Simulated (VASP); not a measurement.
# CaO: single point with r2SCAN

CaO:

```
CELL_PARAMETERS angstrom
0.00000 2.39755 2.39755
2.39755 0.00000 2.39755
2.39755 2.39755 0.00000
ATOMIC_POSITIONS crystal
Ca 0.00000 0.00000 0.00000
O 0.50000 0.50000 0.50000
```

```
Program             : VASP 6.6.1
Task                : single point
Functional          : r2SCAN
Potentials or basis : VASP PAW PBE potentials, release 64 (Ca_sv, O)
Cutoff              : 660 eV
k mesh              : 6 × 6 × 6
Occupations         : gaussian, width 0.01 eV
Spin                : no spin polarisation
```

```
Pressure               : 0.9 GPa
Band gap on the k mesh : 4.19 eV (least direct gap 4.56 eV)
```

Levels at points of the mesh, in eV from the valence-band top:
```tsv
k point	band 6	band 7	band 8	band 9	band 10	band 11
(0.00, 0.00, 0.00)	0.00	0.00	0.00	5.49	6.87	6.87
(0.50, 0.00, 0.00)	-2.62	-1.21	-1.21	7.73	9.09	9.09
(0.50, 0.50, 0.00)	-1.29	-0.37	-0.37	4.19	8.82	9.67
```

It took 19 s on 1 thread of Intel(R) Xeon(R) 6975P-C (Granite Rapids), with other jobs on the host, peak memory 0.17 GiB.

Caveat: the PAW data sets were made with another functional, which shifts forces and pressure a little. A k mesh can miss the band edges.
